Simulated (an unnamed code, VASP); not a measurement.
# TiS2 in VASP and in the unnamed code

```
Ti S
1.0
     3.35739   -0.01886    0.02178
    -1.66227    2.91705   -0.02238
    -0.03545    0.02210    5.51927
Ti S
1 2
Direct
  0.00214 0.97963 0.00370
  0.33540 0.64629 0.26289
  0.66878 0.31297 0.74450
```

Alike in both runs: functional PBE; dispersion D3(BJ); k mesh 14 × 14 × 8; occupations fermi-dirac, width 0.15 eV; no spin polarisation.

The unnamed code relaxed the structure, and its values are those at the end. VASP's run is a single point on that final structure, the one shown.

```csv
,VASP,unnamed code
version,VASP 6.6.1,unnamed code
potentials or method,"VASP PAW PBE potentials, release 64 (Ti_sv, S)","scalar-relativistic, plane waves, PAW"
plane-wave cutoff (eV),500,420
valence electrons in the cell,24,24
```

|  | VASP | unnamed code | unnamed code less VASP |
| --- | --- | --- | --- |
| gap on the k mesh at the Fermi level (eV) | none | none | - |
| pressure (GPa) | 0.0 | 0.0 | +0.02 |

A gap of «none» marks a metal or a gap that the smearing closes.

How long it took:

|  | VASP | unnamed code |
| --- | --- | --- |
| wall time | not given | 79 s |
| run on | 1 core | 1 thread |
| processor | virtual AMD Turin | AMD EPYC 9R45 (Zen 5) |
| launch command | `mpirun -np 1 vasp_std > vasp.out` | `dft run input.yaml --threads 1 --pin off --max-ram 3072MiB --backend cpu --events-out ev --progress --plain --runs-dir out` |

Each time is that of a single run on a shared host, so it is rough. The unnamed code's time covers its whole relaxation, of 4 steps. The unnamed code was a development build. These times show the scale of the cost.
